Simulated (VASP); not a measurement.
Here is a VASP 6.6.1 calculation.

File INCAR:

```
  ALGO = Normal
  EDIFF = 1E-7
  ENCUT = 520
  GGA = PE
  ISIF = 2
  ISMEAR = 1
  LASPH = True
  LCHARG = False
  LREAL = False
  LWAVE = False
  NBANDS = 44
  NELM = 100
  PREC = Accurate
  SIGMA = 0.112
```

File KPOINTS:

```
k-points
0
Gamma
  4 4 2
```

POSCAR

```
BaZnPF
1.0
    4.2564040000     -0.0020860000     -0.0004220000
   -0.0020860000      4.2554390000     -0.0063690000
   -0.0009600000     -0.0144920000      9.6480850000
Ba Zn P F
2 2 2 2
Direct
    0.2516074716      0.2492037934      0.3429263276
    0.7606811837      0.7029878314      0.6635421783
    0.2505388431      0.7509225577      1.0094889663
    0.7576762914      0.2708163780      0.9994523855
    0.7206508459      0.7920367023      0.1551611119
    0.2776169785      0.2634703721      0.8337695198
    0.3131967062      0.7475585799      0.4784437917
    0.7977765440      0.2290111722      0.4953706600
```

Potentials or basis: VASP PAW PBE potentials, release 64 (Ba_sv, Zn, P, F).

Launch:

```sh
$ cat potpaw_PBE.64/Ba_sv/POTCAR potpaw_PBE.64/Zn/POTCAR potpaw_PBE.64/P/POTCAR potpaw_PBE.64/F/POTCAR > POTCAR
$ mpirun -np 1 vasp_std > vasp.out
```

(1) What does it give for the pressure?

(2) Predict the band gap on the k mesh.

## Answers

(1) -1.0 GPa.

(2) 0.82 eV.

Caveat: spin-orbit coupling is left out, which moves the levels of the heavy elements; forces of over 1 eV/Å act on the atoms, so gaps and moduli don't describe the material at rest.

Run time: the PBE single point behind this (8 atoms in its input) needed 80 s (wall time) on one MPI rank of Intel Xeon 6975P-C (Granite Rapids). The host was shared, so the time is rough.
